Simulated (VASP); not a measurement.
# MnPt3 (Pm-3m) in VASP: further runs

Runs on MnPt3. Level: LDA. Tasks: single point.

Program: VASP 6.6.1. These are calculated values, not measurements. Logs are shortened: lines on timing, memory, paths and dates and some standing lists are left out, and cuts for length are marked.

### Step 1. The cell of the first run

It takes space group Pm-3m (No. 221, cubic). The conventional cell has a = 3.842 Å, b = 3.842 Å, c = 3.842 Å, α = 90.00°, β = 90.00°, γ = 90.00°. Within 3.6 Å of Mn (site symmetry m-3m) lie 12 Pt at 2.72 Å. Within 3.6 Å of Pt (site symmetry 4/mmm) lie 4 Mn at 2.72 Å and 8 Pt at 2.72 Å.

### Step 2. Single point, LDA, collinear spin, ferromagnetic start

Contents of INCAR:

```
SYSTEM = MnPt3
PREC     = Accurate       ! precision mode
ENCUT    = 500            ! plane-wave cutoff, eV
EDIFF    = 1E-6           ! SCF threshold, eV
ISMEAR   = 0              ! smearing method
SIGMA    = 0.05           ! smearing width, eV
LREAL    = .False.        ! projectors in reciprocal space
LASPH    = .True.         ! aspherical terms in the spheres
NELM     = 200            ! most SCF steps
ALGO     = Normal         ! electronic algorithm
ISIF     = 2              ! what is computed and relaxed
LWAVE    = .False.        ! write WAVECAR
LCHARG   = .False.        ! write CHGCAR
ISPIN    = 2              ! spin polarisation
MAGMOM   = 3.93 0 0 0     ! initial moments
LORBIT   = 11             ! projections on sites
LMAXMIX  = 4              ! l up to which the mixer works
NBANDS   = 34             ! bands
GGA_COMPAT= .False.
```

Contents of KPOINTS:

```
Automatic mesh
0
Gamma
  10 10 10
  0 0 0
```

Contents of POSCAR:

```
MnPt3
1.0
    3.8422971783      0.0000000000      0.0000000000
    0.0000000000      3.8422971783      0.0000000000
    0.0000000000      0.0000000000      3.8422971783
Mn Pt
1 3
Direct
    0.0000000000      0.0000000000      0.0000000000
    0.0000000000      0.5000000000      0.5000000000
    0.5000000000      0.0000000000      0.5000000000
    0.5000000000      0.5000000000      0.0000000000
```

Potentials or basis: VASP PAW LDA potentials, release 64 (Mn_pv, Pt).

The run is started by

```bash
cat potpaw_LDA.64/Mn_pv/POTCAR potpaw_LDA.64/Pt/POTCAR > POTCAR
mpirun -np 1 vasp_std > vasp.out
```

OUTCAR:

```text
SYSTEM = MnPt3
   PREC = Accurate
   ENCUT = 500
   EDIFF = 1E-6
   ISMEAR = 0
   LREAL = .False.
   LASPH = .True.
   NELM = 200
   ISIF = 2
   ISPIN = 2
   LORBIT = 11

 ion  position               nearest neighbor table
   1  0.000  0.000  0.000-   2 2.72   3 2.72   4 2.72   2 2.72   3 2.72   2 2.72   4 2.72   2 2.72
                             3 2.72   4 2.72   3 2.72   4 2.72
   2  0.000  0.500  0.500-   1 2.72   3 2.72   4 2.72   1 2.72   4 2.72   1 2.72   3 2.72   1 2.72
                             3 2.72   4 2.72   4 2.72   3 2.72
   3  0.500  0.000  0.500-   1 2.72   2 2.72   4 2.72   1 2.72   4 2.72   2 2.72   4 2.72   4 2.72
                             1 2.72   2 2.72   1 2.72   2 2.72
   4  0.500  0.500  0.000-   1 2.72   2 2.72   3 2.72   2 2.72   3 2.72   1 2.72   3 2.72   3 2.72
                             1 2.72   2 2.72   2 2.72   1 2.72

  LATTYP: Found a simple cubic cell.
 ALAT       =     3.8422971783

  Lattice vectors:

 A1 = (   3.8422971783,   0.0000000000,   0.0000000000)
 A2 = (   0.0000000000,   3.8422971783,   0.0000000000)
 A3 = (   0.0000000000,   0.0000000000,   3.8422971783)

Analysis of symmetry for initial positions (statically):
=====================================================================
 Subroutine PRICEL returns:
 Original cell was already a primitive cell.

 Routine SETGRP: Setting up the symmetry group for a
 simple cubic supercell.

 Subroutine GETGRP returns: Found 48 space group operations
 (whereof 48 operations were pure point group operations)
 out of a pool of 48 trial point group operations.

The static configuration has the point symmetry O_h .

Analysis of symmetry for dynamics (positions and initial velocities):
=====================================================================
 Subroutine PRICEL returns:
 Original cell was already a primitive cell.

 Routine SETGRP: Setting up the symmetry group for a
 simple cubic supercell.

 Subroutine GETGRP returns: Found 48 space group operations
 (whereof 48 operations were pure point group operations)
 out of a pool of 48 trial point group operations.

The dynamic configuration has the point symmetry O_h .

Analysis of structural, dynamic, and magnetic symmetry:
=====================================================================
 Subroutine PRICEL returns:
 Original cell was already a primitive cell.

 Routine SETGRP: Setting up the symmetry group for a
 simple cubic supercell.

 Subroutine GETGRP returns: Found 48 space group operations
 (whereof 48 operations were pure point group operations)
 out of a pool of 48 trial point group operations.

The overall configuration has the point symmetry O_h .

 Subroutine INISYM returns: Found 48 space group operations
 (whereof 48 operations are pure point group operations),
 and found     1 'primitive' translations

----------------------------------------------------------------------------------------

                                     Primitive cell

  volume of cell :      56.7248

  direct lattice vectors                    reciprocal lattice vectors
     3.842297178  0.000000000  0.000000000     0.260260972  0.000000000  0.000000000
     0.000000000  3.842297178  0.000000000     0.000000000  0.260260972  0.000000000
     0.000000000  0.000000000  3.842297178     0.000000000  0.000000000  0.260260972

  length of vectors
     3.842297178  3.842297178  3.842297178     0.260260972  0.260260972  0.260260972

  position of ions in fractional coordinates (direct lattice)
     0.000000000  0.000000000  0.000000000
     0.000000000  0.500000000  0.500000000
     0.500000000  0.000000000  0.500000000
     0.500000000  0.500000000  0.000000000

  ion indices of the primitive-cell ions
   primitive index   ion index
                 1           1
                 2           2
                 3           3
                 4           4

----------------------------------------------------------------------------------------

 KPOINTS: Automatic mesh

Automatic generation of k-mesh.
 Grid dimensions read from file:
 generate k-points for:   10   10   10

 Generating k-lattice:

  Cartesian coordinates                     Fractional coordinates (reciprocal lattice)
     0.026026097  0.000000000  0.000000000     0.100000000  0.000000000  0.000000000
     0.000000000  0.026026097  0.000000000     0.000000000  0.100000000  0.000000000
     0.000000000  0.000000000  0.026026097     0.000000000  0.000000000  0.100000000

  Length of vectors
     0.026026097  0.026026097  0.026026097

  Shift w.r.t. Gamma in fractional coordinates (k-lattice)
     0.000000000  0.000000000  0.000000000

 Subroutine IBZKPT returns following result:
 ===========================================

 Found     56 irreducible k-points:

 Following reciprocal coordinates:
            Coordinates               Weight
  0.000000  0.000000  0.000000      1.000000
  0.100000  0.000000  0.000000      6.000000
  0.200000  0.000000  0.000000      6.000000
  0.300000  0.000000  0.000000      6.000000
  0.400000  0.000000  0.000000      6.000000
  0.500000  0.000000  0.000000      3.000000
[... 16 lines left out ...]
  0.200000  0.100000  0.100000     24.000000
  0.300000  0.100000  0.100000     24.000000
 [... further k-points ...]
   k-points           NKPTS =     56   k-points in BZ     NKDIM =     56   number of bands    NBANDS=     34
   number of dos      NEDOS =    301   number of ions     NIONS =      4
   total plane-waves  NPLWV =  21952
   dimension x,y,z NGX =    28 NGY =   28 NGZ =   28
   dimension x,y,z NGXF=    56 NGYF=   56 NGZF=   56
   ions per type =               1   3
   NGX,Y,Z   is equivalent  to a cutoff of  12.11, 12.11, 12.11 a.u.
   NGXF,Y,Z  is equivalent  to a cutoff of  24.23, 24.23, 24.23 a.u.
 SYSTEM =  MnPt3
   PREC   = accura    normal or accurate (medium, high low for compatibility)
   ISTART =      0    job   : 0-new  1-cont  2-samecut
   ICHARG =      2    charge: 1-file 2-atom 10-const
   ISPIN  =      2    spin polarized calculation?
   LNONCOLLINEAR =      F non collinear calculations
   LSORBIT =      F    spin-orbit coupling
   LASPH  =      T    aspherical Exc in radial PAW
   ENCUT  =  500.0 eV  36.75 Ry    6.06 a.u.   7.01  7.01  7.01*2*pi/ulx,y,z
   NELM   =    200;   NELMIN=  2; NELMDL= -5     # of ELM steps
   EDIFF  = 0.1E-05   stopping-criterion for ELM
   LREAL  =      F    real-space projection
   EDIFFG = 0.1E-04   stopping-criterion for IOM
   NSW    =      0    number of steps for IOM
   IBRION =     -1    ionic relax: 0-MD 1-quasi-New 2-CG
   NFREE  =      0    steps in history (QN), initial steepest desc. (CG)
   ISIF   =      2    stress and relaxation
   ISYM   =      2    0-nonsym 1-usesym 2-fastsym
   POTIM  = 0.5000    time-step for ionic-motion
   TEBEG  =    0.0;   TEEND  =   0.0 temperature during run
   PSTRESS=    0.0 pullay stress
   NELECT =      43.0000    total number of electrons
   NUPDOWN=      -1.0000    fix difference up-down
   EMIN   =  10.00;   EMAX   =-10.00  energy-range for DOS
   EFERMI =   0.00;   METHOD = LEGACY
   ISMEAR =     0;   SIGMA  =   0.05  broadening in eV -4-tet -1-fermi 0-gaus
   EFERMI_NEDOS =   21; number of points for ismear=-14 and -15
   IALGO  =     38    algorithm
   IMIX   =      4    mixing-type and parameters
     AMIX     =   0.40;   BMIX     =  1.00
     AMIX_MAG =   1.60;   BMIX_MAG =  1.00
  volume/ion in A,a.u.               =      14.18        95.70
  Fermi-wavevector in a.u.,A,eV,Ry     =   1.492703  2.820799 30.315982  2.228162
  Thomas-Fermi vector in A             =   2.605197
   LORBIT       =     11    0 simple, 1 ext, 2 COOP (PROOUT), +10 PAW based schemes
   GGA     = CA    functional components
   LHFCALC =     F    Hartree Fock is set to
   AEXX    =    0.0000 exact exchange contribution
   IVDW    =     0    specifies the selected vdW correction
   LEPSILON=     F    determine dielectric tensor
   LRPA    =     F    only Hartree local field effects (RPA)
 spin polarized calculation
 Gauss-broadening in eV      SIGMA  =   0.05
  energy-cutoff  :      500.00
  volume of cell :       56.72
 maximum number of plane-waves:      1472
   NGX = 15   NGY = 15   NGZ = 15

 number of electron      42.9999978 magnetization       4.0975762

 Free energy of the ion-electron system (eV)
  ---------------------------------------------------
  ext. energy  EPLUGINS =         0.00000000
  ---------------------------------------------------
  free energy    TOTEN  =       -33.47028987 eV

  energy without entropy =      -33.46581679  energy(sigma->0) =      -33.46805333

 E-fermi :  11.0741     XC(G=0): -13.7149

 val. band max:       11.0726847368   @ k =   0.4000   0.2000   0.2000
 cond. band min:      11.0778590919   @ k =   0.2000   0.2000   0.0000
 fundamental gap:      0.0051743551
 Fermi energy:        11.0740605076

 spin component 1

 k-point     1 :       0.0000    0.0000    0.0000
  band No.  band energies     occupation
      1     -38.1063      1.00000
      2     -38.1063      1.00000
      3     -38.1063      1.00000
      4       0.8401      1.00000
      5       3.5999      1.00000
      6       4.2946      1.00000
[... 853 lines left out ...]
     32      23.4839      0.00000
     33      23.7532      0.00000

 [... further k-points ...]

 spin component 2

 k-point     1 :       0.0000    0.0000    0.0000
  band No.  band energies     occupation
      1     -34.6292      1.00000
      2     -34.6292      1.00000
      3     -34.6292      1.00000
      4       0.9964      1.00000
      5       3.7433      1.00000
      6       4.6448      1.00000
[... 853 lines left out ...]
     32      23.8262      0.00000
     33      24.1663      0.00000

 [... further k-points ...]

 [bands above 33 left out]

------------------------ aborting loop because EDIFF is reached ----------------------------------------

  FORCE on cell =-STRESS in cart. coord.  units (eV):
  Direction    XX          YY          ZZ          XY          YZ          ZX
  --------------------------------------------------------------------------------------
  -------------------------------------------------------------------------------------
  Total        0.1138609      0.1138609      0.1138609     -0.0000000     -0.0000000      0.0000000
  in kB        3.2159723      3.2159723      3.2159723     -0.0000000     -0.0000000      0.0000000
  external PRESSURE =       3.2159723 kB  Pullay stress =       0.0000000 kB

 VOLUME and BASIS-vectors are now :
 -----------------------------------------------------------------------------
  energy-cutoff  :      500.00
  volume of cell :       56.72
      direct lattice vectors                 reciprocal lattice vectors
     3.842297178  0.000000000  0.000000000     0.260260972  0.000000000  0.000000000
     0.000000000  3.842297178  0.000000000     0.000000000  0.260260972  0.000000000
     0.000000000  0.000000000  3.842297178     0.000000000  0.000000000  0.260260972

 POSITION                                       TOTAL-FORCE (eV/Angst)
 -----------------------------------------------------------------------------------
      0.00000      0.00000      0.00000         0.000000      0.000000      0.000000
      0.00000      1.92115      1.92115         0.000000      0.000000      0.000000
      1.92115      0.00000      1.92115         0.000000      0.000000      0.000000
      1.92115      1.92115      0.00000         0.000000      0.000000      0.000000
 -----------------------------------------------------------------------------------
    total drift:                                0.000000      0.000000      0.000000

  FREE ENERGIE OF THE ION-ELECTRON SYSTEM (eV)
  ---------------------------------------------------
  free  energy   TOTEN  =       -33.4702898671 eV

  energy  without entropy=      -33.4658167941  energy(sigma->0) =      -33.46805333

 total charge

# of ion       s       p       d       tot
------------------------------------------
    1        0.307   6.271   5.012  11.590
    2        0.697   0.680   8.080   9.457
    3        0.697   0.680   8.080   9.457
    4        0.697   0.680   8.080   9.457
--------------------------------------------------
tot          2.398   8.312  29.251  39.961

 magnetization (x)

# of ion       s       p       d       tot
------------------------------------------
    1        0.012   0.026   3.481   3.518
    2       -0.016  -0.025   0.186   0.145
    3       -0.016  -0.025   0.186   0.145
    4       -0.016  -0.025   0.186   0.145
--------------------------------------------------
tot         -0.035  -0.050   4.039   3.954
```

It took 3.2 min on 1 thread of Oxide Virtual Turin-like, shared host; peak memory 0.23 GiB.

What came out:

* Free energy: -33.4703 eV
* Pressure: 0.3 GPa
* Net moment: 4.10 μB per cell
* Site moments: Mn +3.52; Pt +0.14 μB
* Valence electrons inside the program's atomic spheres: Mn 11.59; Pt 9.46

Caveat: spin-orbit coupling is left out, which moves the levels of the heavy elements.

### Step 3. Single point, LDA, collinear spin, ferromagnetic start (14.46 Å³/atom)

This run uses another cell than the first one, of 14.46 Å³/atom.

Contents of INCAR:

```
SYSTEM = MnPt3
PREC     = Accurate       ! precision mode
ENCUT    = 500            ! plane-wave cutoff, eV
EDIFF    = 1E-6           ! SCF threshold, eV
ISMEAR   = 0              ! smearing method
SIGMA    = 0.05           ! smearing width, eV
LREAL    = .FALSE.        ! projectors in reciprocal space
LASPH    = .TRUE.         ! aspherical terms in the spheres
NELM     = 200            ! most SCF steps
ALGO     = Normal         ! electronic algorithm
ISIF     = 2              ! what is computed and relaxed
LWAVE    = .FALSE.        ! write WAVECAR
LCHARG   = .FALSE.        ! write CHGCAR
ISPIN    = 2              ! spin polarisation
MAGMOM   = 3.93 0 0 0     ! initial moments
LORBIT   = 11             ! projections on sites
LMAXMIX  = 4              ! l up to which the mixer works
GGA      = CA             ! functional
NBANDS   = 34             ! bands
GGA_COMPAT= .FALSE.
```

Contents of KPOINTS:

```
Automatic mesh
0
G
  10 10 10
  0 0 0
```

Contents of POSCAR:

```
MnPt3
1.0
    3.8677435966      0.0000000000      0.0000000000
    0.0000000000      3.8677435966      0.0000000000
    0.0000000000      0.0000000000      3.8677435966
Mn Pt
1 3
Direct
    0.0000000000      0.0000000000      0.0000000000
    0.0000000000      0.5000000000      0.5000000000
    0.5000000000      0.0000000000      0.5000000000
    0.5000000000      0.5000000000      0.0000000000
```

Potentials or basis: VASP PAW LDA potentials, release 64 (Mn_pv, Pt).

The run is started by

```bash
cat potpaw_LDA.64/Mn_pv/POTCAR potpaw_LDA.64/Pt/POTCAR > POTCAR
mpirun -np 1 vasp_std > vasp.out
```

Run time: 4.5 min. Hardware: 1 thread of Oxide Virtual Turin-like, shared host; peak memory 0.23 GiB.

The run converged. Its results:

```
Free energy                                           : -33.4553 eV
Pressure                                              : -4.8 GPa
Net moment                                            : 4.13 μB per cell
Site moments                                          : Mn +3.56; Pt +0.14 μB
Valence electrons inside the program's atomic spheres : Mn 11.56; Pt 9.40
```

Levels at points of the mesh, in eV from the Fermi level:
Spin up:
```tsv
k point	band 20	band 21	band 22	band 23	band 24	band 25	band 26	band 27
(0.00, 0.00, 0.00)	-0.05	0.11	0.59	0.59	0.59	1.74	1.74	1.74
(0.50, 0.00, 0.00)	-1.79	-1.66	-1.00	-0.81	-0.06	0.59	7.68	7.68
(0.50, 0.50, 0.00)	-1.81	-1.62	-1.54	-1.54	0.88	1.68	2.02	2.02
(0.50, 0.50, 0.50)	-0.31	-0.31	-0.31	-0.27	-0.27	0.12	0.12	0.12
```
Spin down:
| k point | band 16 | band 17 | band 18 | band 19 | band 20 | band 21 | band 22 | band 23 |
| --- | --- | --- | --- | --- | --- | --- | --- | --- |
| (0.00, 0.00, 0.00) | 0.23 | 0.71 | 0.71 | 0.71 | 1.94 | 1.94 | 1.98 | 1.98 |
| (0.50, 0.00, 0.00) | -2.04 | -2.04 | -1.89 | -0.71 | 0.65 | 0.65 | 0.71 | 1.13 |
| (0.50, 0.50, 0.00) | -2.54 | -2.54 | -1.71 | -1.50 | -1.40 | 0.97 | 0.97 | 1.14 |
| (0.50, 0.50, 0.50) | -0.44 | -0.33 | -0.33 | -0.33 | 0.24 | 0.24 | 0.24 | 1.76 |

Caveat: the cell stands under tension; spin-orbit coupling is left out, which moves the levels of the heavy elements.

### Step 4. Single point, LDA, collinear spin, ferromagnetic start (14.75 Å³/atom)

This run uses another cell than the first one, of 14.75 Å³/atom.

Contents of INCAR:

```
PREC = Accurate
ENCUT = 500
EDIFF = 1E-6
ISMEAR = 0
SIGMA = 0.05
LREAL = False
LASPH = True
NELM = 200
ALGO = Normal
ISIF = 2
LWAVE = False
LCHARG = True
ISPIN = 2
MAGMOM = 3.97 0 0 0
LORBIT = 11
LMAXMIX = 4
GGA = CA
LELF = True
LVHAR = True
NBANDS = 34
GGA_COMPAT = False
```

Contents of KPOINTS:

```
regular mesh
0
Gamma
  10 10 10
```

Contents of POSCAR:

```
MnPt3
1.0
    3.8928595185      0.0000000000      0.0000000000
    0.0000000000      3.8928595185      0.0000000000
    0.0000000000      0.0000000000      3.8928595185
Mn Pt
1 3
Direct
    0.0000000000      0.0000000000      0.0000000000
    0.0000000000      0.5000000000      0.5000000000
    0.5000000000      0.0000000000      0.5000000000
    0.5000000000      0.5000000000      0.0000000000
```

The run is started by

```bash
cat potpaw_LDA.64/Mn_pv/POTCAR potpaw_LDA.64/Pt/POTCAR > POTCAR
mpirun -np 1 vasp_std > vasp.out
```

Run time: 4.7 min. Hardware: 1 thread of Oxide Virtual Turin-like, shared host; peak memory 0.22 GiB.

Results (log left out):

```yaml
Free_energy: -33.4061 eV
Pressure: -9.3 GPa
Net_moment: 4.14 μB per cell
Site_moments: Mn +3.59; Pt +0.13 μB
Valence_electrons_inside_the_program's_atomic_spheres: Mn 11.53; Pt 9.36
```

Levels at points of the mesh, in eV from the Fermi level:
Spin up:
| k point | band 20 | band 21 | band 22 | band 23 | band 24 | band 25 | band 26 | band 27 |
| --- | --- | --- | --- | --- | --- | --- | --- | --- |
| (0.00, 0.00, 0.00) | -0.07 | 0.11 | 0.57 | 0.57 | 0.57 | 1.76 | 1.76 | 1.76 |
| (0.50, 0.00, 0.00) | -1.77 | -1.64 | -1.00 | -0.78 | -0.08 | 0.57 | 7.58 | 7.59 |
| (0.50, 0.50, 0.00) | -1.75 | -1.56 | -1.52 | -1.52 | 0.84 | 1.64 | 1.97 | 1.97 |
| (0.50, 0.50, 0.50) | -0.33 | -0.33 | -0.33 | -0.28 | -0.28 | 0.12 | 0.12 | 0.12 |
Spin down:
| k point | band 15 | band 16 | band 17 | band 18 | band 19 | band 20 | band 21 | band 22 | band 23 | band 24 |
| --- | --- | --- | --- | --- | --- | --- | --- | --- | --- | --- |
| (0.00, 0.00, 0.00) | -0.96 | 0.22 | 0.68 | 0.68 | 0.68 | 1.95 | 1.95 | 2.01 | 2.01 | 2.01 |
| (0.50, 0.00, 0.00) | -2.52 | -1.98 | -1.98 | -1.83 | -0.68 | 0.68 | 0.70 | 0.70 | 1.18 | 1.48 |
| (0.50, 0.50, 0.00) | -2.45 | -2.45 | -2.45 | -1.65 | -1.46 | -1.31 | 1.01 | 1.01 | 1.19 | 2.12 |
| (0.50, 0.50, 0.50) | -2.06 | -0.37 | -0.27 | -0.27 | -0.27 | 0.23 | 0.23 | 0.23 | 1.76 | 1.76 |

Caveat: the cell stands under tension; spin-orbit coupling is left out, which moves the levels of the heavy elements.

### Step 5. Overview

| cell | gap on the mesh (eV) | pressure (GPa) | moment (μB) |
| --- | --- | --- | --- |
| a = 3.842 Å, 4 atoms | none | 0.3 | 4.10 |
| a = 3.868 Å, 4 atoms | none | -4.8 | 4.13 |
| a = 3.893 Å, 4 atoms | none | -9.3 | 4.14 |

Alike in all rows: task single point; level LDA; potentials or basis VASP PAW LDA potentials, release 64 (Mn_pv, Pt); spin collinear, ferromagnetic start; k mesh 10 × 10 × 10; cutoff (eV) 500; smearing gaussian 0.05 eV.

Caveats: spin-orbit coupling is left out, which moves the levels of the heavy elements; the cell stands under tension (at least some runs).

Absolute energies hang on the potentials; compare differences alone.
